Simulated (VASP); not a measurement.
# AcSb (F-43m) in VASP: a series of runs

AcSb is run at these levels: PBEsol; tasks: single point.

Program: VASP 6.6.1. These are calculated values, not measurements. Logs are shortened: lines on timing, memory, paths and dates and some standing lists are left out, and cuts for length are marked.

## Step 1: The cell of the first run

The structure is cubic, space group F-43m (No. 216). The conventional cell has a = 7.499 Å, b = 7.499 Å, c = 7.499 Å, α = 90.00°, β = 90.00°, γ = 90.00°. Within 4.3 Å of Ac (site symmetry -43m) lie 4 Sb at 3.25 Å. Sb (site symmetry -43m) has 4 Ac at 3.25 Å within 4.3 Å.

## Step 2: Single point, PBEsol (52.71 Å³/atom)

Input file INCAR:

```
  ALGO = Normal
  EDIFF = 1E-6
  ENCUT = 500
  GGA = PS
  GGA_COMPAT = False
  ISIF = 2
  ISMEAR = 0
  LASPH = True
  LCHARG = False
  LMAXMIX = 6
  LREAL = False
  LWAVE = False
  NBANDS = 15
  NELM = 200
  PREC = Accurate
  SIGMA = 0.05
```

Input file KPOINTS:

```
k-points
0
Gamma
  4 4 4
```

Input file POSCAR:

```
AcSb
1.0
    0.0000000000      3.7495096335      3.7495096335
    3.7495096335      0.0000000000      3.7495096335
    3.7495096335      3.7495096335      0.0000000000
Ac Sb
1 1
Direct
    0.0000000000      0.0000000000      0.0000000000
    0.2500000000      0.2500000000      0.2500000000
```

Potentials or basis: VASP PAW PBE potentials, release 64 (Ac, Sb).

The run is started by

```sh
$ cat potpaw_PBE.64/Ac/POTCAR potpaw_PBE.64/Sb/POTCAR > POTCAR
$ mpirun -np 1 vasp_std > vasp.out
```

OUTCAR:

```text
EDIFF = 1E-6
   ENCUT = 500
   GGA = PS
   ISIF = 2
   ISMEAR = 0
   LASPH = True
   LREAL = False
   NELM = 200
   PREC = Accurate

 ion  position               nearest neighbor table
   1  0.000  0.000  0.000-   2 3.25   2 3.25   2 3.25   2 3.25
   2  0.250  0.250  0.250-   1 3.25   1 3.25   1 3.25   1 3.25

  LATTYP: Found a face centered cubic cell.
 ALAT       =     7.4990192670

  Lattice vectors:

 A1 = (   0.0000000000,   3.7495096335,   3.7495096335)
 A2 = (   3.7495096335,   0.0000000000,   3.7495096335)
 A3 = (   3.7495096335,   3.7495096335,   0.0000000000)

Analysis of symmetry for initial positions (statically):
=====================================================================
 Subroutine PRICEL returns:
 Original cell was already a primitive cell.

 Routine SETGRP: Setting up the symmetry group for a
 face centered cubic supercell.

 Subroutine GETGRP returns: Found 24 space group operations
 (whereof 24 operations were pure point group operations)
 out of a pool of 48 trial point group operations.

The static configuration has the point symmetry T_d .

Analysis of symmetry for dynamics (positions and initial velocities):
=====================================================================
 Subroutine PRICEL returns:
 Original cell was already a primitive cell.

 Routine SETGRP: Setting up the symmetry group for a
 face centered cubic supercell.

 Subroutine GETGRP returns: Found 24 space group operations
 (whereof 24 operations were pure point group operations)
 out of a pool of 48 trial point group operations.

The dynamic configuration has the point symmetry T_d .

 Subroutine INISYM returns: Found 24 space group operations
 (whereof 24 operations are pure point group operations),
 and found     1 'primitive' translations

----------------------------------------------------------------------------------------

                                     Primitive cell

  volume of cell :     105.4274

  direct lattice vectors                    reciprocal lattice vectors
     0.000000000  3.749509634  3.749509634    -0.133350771  0.133350771  0.133350771
     3.749509634  0.000000000  3.749509634     0.133350771 -0.133350771  0.133350771
     3.749509634  3.749509634  0.000000000     0.133350771  0.133350771 -0.133350771

  length of vectors
     5.302607376  5.302607376  5.302607376     0.230970310  0.230970310  0.230970310

  position of ions in fractional coordinates (direct lattice)
     0.000000000  0.000000000  0.000000000
     0.250000000  0.250000000  0.250000000

  ion indices of the primitive-cell ions
   primitive index   ion index
                 1           1
                 2           2

----------------------------------------------------------------------------------------

 KPOINTS: k-points

Automatic generation of k-mesh.
 Grid dimensions read from file:
 generate k-points for:    4    4    4

 Generating k-lattice:

  Cartesian coordinates                     Fractional coordinates (reciprocal lattice)
    -0.033337693  0.033337693  0.033337693     0.250000000  0.000000000  0.000000000
     0.033337693 -0.033337693  0.033337693     0.000000000  0.250000000  0.000000000
     0.033337693  0.033337693 -0.033337693     0.000000000  0.000000000  0.250000000

  Length of vectors
     0.057742578  0.057742578  0.057742578

  Shift w.r.t. Gamma in fractional coordinates (k-lattice)
     0.000000000  0.000000000  0.000000000

 Subroutine IBZKPT returns following result:
 ===========================================

 Found      8 irreducible k-points:

 Following reciprocal coordinates:
            Coordinates               Weight
  0.000000  0.000000  0.000000      1.000000
  0.250000  0.000000  0.000000      8.000000
  0.500000  0.000000  0.000000      4.000000
  0.250000  0.250000  0.000000      6.000000
  0.500000  0.250000  0.000000     24.000000
 -0.250000  0.250000  0.000000     12.000000
  0.500000  0.500000  0.000000      3.000000
 -0.250000  0.500000  0.250000      6.000000
   k-points           NKPTS =      8   k-points in BZ     NKDIM =      8   number of bands    NBANDS=     15
   number of dos      NEDOS =    301   number of ions     NIONS =      2
   total plane-waves  NPLWV =  64000
   dimension x,y,z NGX =    40 NGY =   40 NGZ =   40
   dimension x,y,z NGXF=    80 NGYF=   80 NGZF=   80
   ions per type =               1   1
   NGX,Y,Z   is equivalent  to a cutoff of  12.54, 12.54, 12.54 a.u.
   NGXF,Y,Z  is equivalent  to a cutoff of  25.08, 25.08, 25.08 a.u.
 SYSTEM =  unknown system
   PREC   = accura    normal or accurate (medium, high low for compatibility)
   ISTART =      0    job   : 0-new  1-cont  2-samecut
   ICHARG =      2    charge: 1-file 2-atom 10-const
   ISPIN  =      1    spin polarized calculation?
   LNONCOLLINEAR =      F non collinear calculations
   LSORBIT =      F    spin-orbit coupling
   LASPH  =      T    aspherical Exc in radial PAW
   ENCUT  =  500.0 eV  36.75 Ry    6.06 a.u.   9.67  9.67  9.67*2*pi/ulx,y,z
   NELM   =    200;   NELMIN=  2; NELMDL= -5     # of ELM steps
   EDIFF  = 0.1E-05   stopping-criterion for ELM
   LREAL  =      F    real-space projection
   EDIFFG = 0.1E-04   stopping-criterion for IOM
   NSW    =      0    number of steps for IOM
   IBRION =     -1    ionic relax: 0-MD 1-quasi-New 2-CG
   NFREE  =      0    steps in history (QN), initial steepest desc. (CG)
   ISIF   =      2    stress and relaxation
   ISYM   =      2    0-nonsym 1-usesym 2-fastsym
   POTIM  = 0.5000    time-step for ionic-motion
   TEBEG  =    0.0;   TEEND  =   0.0 temperature during run
   PSTRESS=    0.0 pullay stress
   NELECT =      16.0000    total number of electrons
   NUPDOWN=      -1.0000    fix difference up-down
   EMIN   =  10.00;   EMAX   =-10.00  energy-range for DOS
[... 5 lines left out ...]
     AMIX     =   0.40;   BMIX     =  1.00
     AMIX_MAG =   1.60;   BMIX_MAG =  1.00
  volume/ion in A,a.u.               =      52.71       355.73
  Fermi-wavevector in a.u.,A,eV,Ry     =   0.873233  1.650172 10.374941  0.762537
  Thomas-Fermi vector in A             =   1.992595
   LORBIT       =      0    0 simple, 1 ext, 2 COOP (PROOUT), +10 PAW based schemes
   GGA     = PS    functional components
   LHFCALC =     F    Hartree Fock is set to
   AEXX    =    0.0000 exact exchange contribution
   IVDW    =     0    specifies the selected vdW correction
   LEPSILON=     F    determine dielectric tensor
   LRPA    =     F    only Hartree local field effects (RPA)
 non-spin polarized calculation
 Gauss-broadening in eV      SIGMA  =   0.05
  energy-cutoff  :      500.00
  volume of cell :      105.43
 maximum number of plane-waves:      2698
 NGX is ok and might be reduce to    40
   NGX = 19   NGY = 19   NGZ = 19

 number of electron      16.0000000 magnetization

 Free energy of the ion-electron system (eV)
  ---------------------------------------------------
  ext. energy  EPLUGINS =         0.00000000
  ---------------------------------------------------
  free energy    TOTEN  =       -10.26879002 eV

  energy without entropy =      -10.26879002  energy(sigma->0) =      -10.26879002

 E-fermi :   2.9067     XC(G=0):  -7.8285

 val. band max:        2.6744669270   @ k =  -0.2500   0.5000   0.2500
 cond. band min:       3.9475487430   @ k =  -0.2500   0.5000   0.2500
 fundamental gap:      1.2730818159
 Fermi energy:         2.9067196861

 k-point     1 :       0.0000    0.0000    0.0000
  band No.  band energies     occupation
      1     -32.4423      2.00000
      2     -12.1160      2.00000
      3     -12.1160      2.00000
      4     -12.1160      2.00000
      5      -5.2546      2.00000
      6       1.7312      2.00000
      7       1.7312      2.00000
      8       1.7312      2.00000
      9       3.9986      0.00000
     10       5.3733      0.00000
     11       5.3733      0.00000
     12       7.0591      0.00000
     13       7.0591      0.00000
     14       7.0591      0.00000
     15       8.3019      0.00000

 k-point     2 :       0.2500    0.0000    0.0000
  band No.  band energies     occupation
      1     -32.4411      2.00000
      2     -12.1987      2.00000
      3     -12.1260      2.00000
      4     -12.1260      2.00000
      5      -4.9934      2.00000
      6       1.3016      2.00000
      7       1.9025      2.00000
      8       1.9025      2.00000
      9       5.1871      0.00000
     10       5.1871      0.00000
     11       5.2275      0.00000
     12       6.9494      0.00000
     13       7.2317      0.00000
     14       7.6287      0.00000
     15       7.6289      0.00000

 k-point     3 :       0.5000    0.0000    0.0000
  band No.  band energies     occupation
      1     -32.4400      2.00000
      2     -12.2775      2.00000
      3     -12.1359      2.00000
      4     -12.1359      2.00000
      5      -4.7393      2.00000
      6       1.2938      2.00000
      7       2.0427      2.00000
      8       2.0427      2.00000
      9       5.2750      0.00000
     10       5.6761      0.00000
     11       5.6761      0.00000
     12       5.7539      0.00000
     13       6.5425      0.00000
     14       6.5425      0.00000
     15       7.9321      0.00000

 k-point     4 :       0.2500    0.2500    0.0000
  band No.  band energies     occupation
      1     -32.4407      2.00000
      2     -12.2042      2.00000
      3     -12.1401      2.00000
      4     -12.1401      2.00000
      5      -4.9026      2.00000
      6       1.0332      2.00000
      7       2.1083      2.00000
      8       2.1083      2.00000
      9       4.3270      0.00000
     10       5.7249      0.00000
     11       5.8241      0.00000
     12       7.2187      0.00000
     13       7.4726      0.00000
     14       7.4729      0.00000
     15       7.7472      0.00000

 k-point     5 :       0.5000    0.2500    0.0000
  band No.  band energies     occupation
      1     -32.4396      2.00000
      2     -12.2649      2.00000
      3     -12.1682      2.00000
      4     -12.1500      2.00000
      5      -4.6412      2.00000
      6       1.1259      2.00000
      7       2.0860      2.00000
      8       2.3242      2.00000
      9       4.3457      0.00000
     10       5.3782      0.00000
     11       5.7913      0.00000
     12       6.6874      0.00000
     13       6.9837      0.00000
     14       7.5292      0.00000
     15       7.9149      0.00000

 k-point     6 :      -0.2500    0.2500    0.0000
  band No.  band energies     occupation
      1     -32.4400      2.00000
      2     -12.2455      2.00000
      3     -12.1692      2.00000
      4     -12.1359      2.00000
      5      -4.7295      2.00000
      6       1.3053      2.00000
      7       1.8741      2.00000
      8       2.1217      2.00000
      9       4.9595      0.00000
     10       4.9979      0.00000
     11       5.7236      0.00000
     12       6.7528      0.00000
     13       7.3818      0.00000
     14       7.5081      0.00000
     15       7.8104      0.00000

 k-point     7 :       0.5000    0.5000    0.0000
  band No.  band energies     occupation
      1     -32.4392      2.00000
      2     -12.2868      2.00000
      3     -12.1639      2.00000
      4     -12.1639      2.00000
      5      -4.5519      2.00000
      6       0.7705      2.00000
      7       2.6536      2.00000
      8       2.6536      2.00000
      9       4.0000      0.00000
     10       5.1111      0.00000
     11       6.2874      0.00000
     12       6.2964      0.00000
     13       6.2964      0.00000
     14       7.4753      0.00000
     15       7.8223      0.00000

 k-point     8 :      -0.2500    0.5000    0.2500
  band No.  band energies     occupation
      1     -32.4392      2.00000
      2     -12.2672      2.00000
      3     -12.1843      2.00000
      4     -12.1645      2.00000
      5      -4.5496      2.00000
      6       1.3647      2.00000
      7       1.6901      2.00000
      8       2.6745      2.00000
      9       3.9475      0.00000
     10       5.2422      0.00000
     11       5.9473      0.00000
     12       6.4083      0.00000
     13       7.7857      0.00000
     14       7.7930      0.00000
     15       7.8597      0.00000

------------------------ aborting loop because EDIFF is reached ----------------------------------------

  FORCE on cell =-STRESS in cart. coord.  units (eV):
  Direction    XX          YY          ZZ          XY          YZ          ZX
  --------------------------------------------------------------------------------------
  -------------------------------------------------------------------------------------
  Total       -0.5708289     -0.5708289     -0.5708289      0.0000000     -0.0000000      0.0000000
  in kB       -8.6748725     -8.6748725     -8.6748725      0.0000000     -0.0000000      0.0000000
  external PRESSURE =      -8.6748725 kB  Pullay stress =       0.0000000 kB

 VOLUME and BASIS-vectors are now :
 -----------------------------------------------------------------------------
  energy-cutoff  :      500.00
  volume of cell :      105.43
      direct lattice vectors                 reciprocal lattice vectors
     0.000000000  3.749509634  3.749509634    -0.133350771  0.133350771  0.133350771
     3.749509634  0.000000000  3.749509634     0.133350771 -0.133350771  0.133350771
     3.749509634  3.749509634  0.000000000     0.133350771  0.133350771 -0.133350771

 POSITION                                       TOTAL-FORCE (eV/Angst)
 -----------------------------------------------------------------------------------
      0.00000      0.00000      0.00000         0.000000      0.000000      0.000000
      1.87475      1.87475      1.87475        -0.000000     -0.000000     -0.000000
 -----------------------------------------------------------------------------------
    total drift:                               -0.000000     -0.000000     -0.000000

  FREE ENERGIE OF THE ION-ELECTRON SYSTEM (eV)
  ---------------------------------------------------
  free  energy   TOTEN  =       -10.2687900231 eV

  energy  without entropy=      -10.2687900231  energy(sigma->0) =      -10.26879002
```

It took 19 s on 1 thread of Intel Xeon Platinum 8259CL at 2.50GHz (Skylake/Cascade Lake), shared host; peak memory 0.24 GiB.

What came out:

```yaml
Free_energy: -10.2688 eV
Pressure: -0.9 GPa
Band_gap_on_the_k_mesh: 1.27 eV
```

Caveat: the PAW data sets were made with another functional, which shifts forces and pressure a little; spin-orbit coupling is left out, which moves the levels of the heavy elements. A k mesh can miss the band edges.

## Step 3: Single point, PBEsol (58.41 Å³/atom)

This run uses another cell than the first one, of 58.41 Å³/atom.

Input file INCAR:

```
PREC     = Accurate       # precision mode
ENCUT    = 500            # plane-wave cutoff, eV
EDIFF    = 1E-6           # SCF threshold, eV
ISMEAR   = 0              # smearing method
SIGMA    = 0.05           # smearing width, eV
LREAL    = False          # projectors in reciprocal space
LASPH    = True           # aspherical terms in the spheres
NELM     = 200            # most SCF steps
ALGO     = Normal         # electronic algorithm
ISIF     = 2              # what is computed and relaxed
LWAVE    = False          # write WAVECAR
LCHARG   = False          # write CHGCAR
GGA      = PS             # functional
NBANDS   = 15             # bands
GGA_COMPAT= False        
LMAXMIX  = 6              # l up to which the mixer works
```

Input file KPOINTS:

```
Automatic mesh
0
Gamma
  4 4 4
```

Input file POSCAR:

```
AcSb
1.0
    0.0000000000      3.8799435192      3.8799435192
    3.8799435192      0.0000000000      3.8799435192
    3.8799435192      3.8799435192      0.0000000000
Ac Sb
1 1
Direct
    0.0000000000      0.0000000000      0.0000000000
    0.2500000000      0.2500000000      0.2500000000
```

Potentials or basis: VASP PAW PBE potentials, release 64 (Ac, Sb).

The run is started by

```sh
$ cat potpaw_PBE.64/Ac/POTCAR potpaw_PBE.64/Sb/POTCAR > POTCAR
$ mpirun -np 1 vasp_std > vasp.out
```

It took 18 s on 1 thread of Intel Xeon Platinum 8259CL at 2.50GHz (Skylake/Cascade Lake), shared host; peak memory 0.24 GiB.

Results (log left out):

```yaml
Free_energy: -10.1139 eV
Pressure: -3.3 GPa
Band_gap_on_the_k_mesh: 1.23 eV (least direct gap 1.37 eV)
```

Levels at points of the mesh, in eV from the valence-band top:
```csv
k point,band 6,band 7,band 8,band 9,band 10,band 11
"(0.00, 0.00, 0.00)",-0.76,-0.76,-0.76,1.23,2.62,2.62
"(0.50, 0.00, 0.00)",-1.27,-0.49,-0.49,2.50,2.88,2.88
"(0.50, 0.50, 0.00)",-1.67,-0.01,-0.01,1.41,2.31,3.40
```

Caveat: the cell stands under tension; the PAW data sets were made with another functional, which shifts forces and pressure a little; spin-orbit coupling is left out, which moves the levels of the heavy elements. A k mesh can miss the band edges.

(Part 1 of 2 ends here.)
